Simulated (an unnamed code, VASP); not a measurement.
## Two plane-wave programs on SiO2

```xyz
12
Lattice="-4.5032 4.5032 2.6375 4.5032 -4.5032 2.6375 4.5032 4.5032 -2.6375" Properties=species:S:1:pos:R:3 pbc="T T T"
Si    1.5939    1.5939    2.6375
Si    2.9094    2.9094    0.0000
Si    1.5939   -1.5939    2.6375
Si   -1.5939    1.5939    2.6375
O     2.2516    2.2516    1.3187
O     2.2516    2.2516   -1.3187
O     1.8876    0.0000    2.6375
O     0.0000    1.8876    2.6375
O     4.5032    2.6157    0.0000
O     2.6157    4.5032    0.0000
O     2.2516   -2.2516    1.3187
O    -2.2516    2.2516    1.3187
```

Alike in both runs: functional PBE; k mesh 6 × 6 × 6; occupations gaussian, width 0.02 eV; no spin polarisation.

The unnamed code relaxed the structure, and its values are those at the end. VASP's run is a single point on that final structure, the one shown.

|  | VASP | unnamed code |
| --- | --- | --- |
| version | VASP 6.6.1 | unnamed code |
| potentials or method | VASP PAW PBE potentials, release 64 (Si, O) | scalar-relativistic, plane waves, PAW |
| plane-wave cutoff (eV) | 520 | 420 |
| valence electrons in the cell | 64 | 64 |

```csv
,VASP,unnamed code,unnamed code less VASP
gap on the k mesh at the Fermi level (eV),5.36,5.36,+0.002
least direct gap on the mesh (eV),5.36,5.36,+0.002
pressure (GPa),0.1,0.0,-0.04
rms of the force components (eV/Å),0.010,0.001,-0.0087
```

With one functional, cell and mesh, what is left measures potentials, basis and numerics. The unnamed code's warnings: xc potential rough in thin density.

Time and hardware:

|  | unnamed code | VASP |
| --- | --- | --- |
| wall time | 51 s | not given |
| run on | 1 thread | 1 core |
| processor | Intel Xeon Platinum 8259CL (Skylake/Cascade Lake) | Intel Xeon 8259CL |
| launch command | `dft run input.yaml --threads 1 --pin off --max-ram 2560MiB --backend cpu --events-out ev --progress --plain --runs-dir out` | `mpirun -np 1 vasp_std > vasp.out` |

Each time is that of a single run on a host shared with other jobs, which can slow it. The unnamed code's time covers its whole relaxation, of 3 steps. The unnamed code was a development build. These times show the scale of the cost.
